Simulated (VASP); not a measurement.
The system is TiC.

```
Ti C
1.0
     2.15930    2.15930    0.00000
    -2.15930    2.15930    0.00000
     0.00000    2.15930    2.15930
Ti C
1 1
Direct
  0.00000 0.00000 0.00000
  0.50000 0.50000 0.00000
```

| Quantity | Value |
| --- | --- |
| Program | VASP 6.6.1 |
| Task | relaxation of cell and atoms |
| Functional | PBEsol |
| Potentials or basis | VASP PAW PBE potentials, release 64 (Ti_sv, C) |
| Cutoff | 600 eV |
| k mesh | 14 × 14 × 14 |
| Occupations | fermi-dirac, width 0.05 eV |
| Spin | no spin polarisation |

At the start: pressure -4.4 GPa; volume 10.07 Å³/atom.

Problem. How do energy, volume and symmetry change on relaxing?

Solution. Over 3 steps the energy falls by 2.4 meV/atom and the volume is 9.90 Å³/atom (-1.7 %); space group Fm-3m (No. 225, to 0.1 Å) before and after.

The path:
| step | energy change (eV) | largest force (eV/Å) | pressure (GPa) | volume (Å³) |
| --- | --- | --- | --- | --- |
| 1 | 0.0000 | 0.0000 | -4.39 | 20.14 |
| 2 | 0.0041 | 0.0000 | 6.40 | 19.34 |
| 3 | -0.0047 | 0.0000 | -0.02 | 19.80 |

Final structure:
```xyz
2
Lattice="2.1471 2.1471 0.0000 -2.1471 2.1471 0.0000 0.0000 2.1471 2.1471" Properties=species:S:1:pos:R:3 pbc="T T T"
Ti    0.0000    2.1471    2.1471
C     0.0000    2.1471    0.0000
```

Caveat: the PAW data sets were made with another functional, which shifts forces and pressure a little.

Cost: the PBEsol cell relaxation behind this (2 atoms in its input) took 33 s of wall time on one MPI rank of Intel Xeon Platinum 8488C (Sapphire Rapids). Launch command: `mpirun -np 1 vasp_std > vasp.out`. The host was shared, so the time is rough.
